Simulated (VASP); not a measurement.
LiMg6Cu, 8 atoms in the cell. It takes space group Amm2 (No. 38, orthorhombic). Conventional cell: a = 5.071 Å, b = 6.391 Å, c = 10.744 Å, α = 90.00°, β = 90.00°, γ = 90.00°. Li (site symmetry mm2) has 10 Mg at 3.07 to 3.18 Å and 2 Cu at 3.20 Å within 4.0 Å. Within 4.0 Å of Mg (site symmetry m) lie 2 Cu at 3.06 to 3.19 Å and 2 Li at 3.07 to 3.18 Å and 8 Mg at 3.12 to 3.28 Å. Mg (site symmetry m) has 8 Mg at 3.05 to 3.27 Å and 2 Li at 3.10 Å and 2 Cu at 3.11 Å within 4.0 Å. Mg (site symmetry mm2) has 2 Cu at 3.08 Å and 10 Mg at 3.09 to 3.20 Å within 4.1 Å. Within 4.0 Å of Mg (site symmetry mm2) lie 10 Mg at 3.05 to 3.20 Å and 2 Li at 3.14 Å. Within 4.0 Å of Cu (site symmetry mm2) lie 10 Mg at 3.06 to 3.19 Å and 2 Li at 3.20 Å.  This cell differs from its parent crystal: strained and its atoms moved.

```yaml
Program: VASP 6.6.1
Task: single point
Functional: PBEsol
Potentials_or_basis: VASP PAW PBE potentials, release 64 (Li_sv, Mg, Cu)
Cutoff: 520 eV
k_mesh: 8 × 8 × 8
Occupations: gaussian, width 0.1 eV
Spin: no spin polarisation
Dipole_correction: no
Further_INCAR_settings: ALGO = Fast; EDIFF = 1e-07; NBANDS = 23
```

Potentials or basis: VASP PAW PBE potentials, release 64 (Li_sv, Mg, Cu).

Command:

```console
$ cat potpaw_PBE.64/Li_sv/POTCAR potpaw_PBE.64/Mg/POTCAR potpaw_PBE.64/Cu/POTCAR > POTCAR
$ mpirun -np 1 vasp_std > vasp.out
```

Hardware: 1 thread of Intel(R) Xeon(R) Platinum 8488C (Sapphire Rapids), with other jobs on the host.

Estimate the wall time of this run.

Run time: 14 min on 1 thread of Intel(R) Xeon(R) Platinum 8488C (Sapphire Rapids), with other jobs on the host, peak memory 0.59 GiB. Counts: scf iterations 31, k points 105.
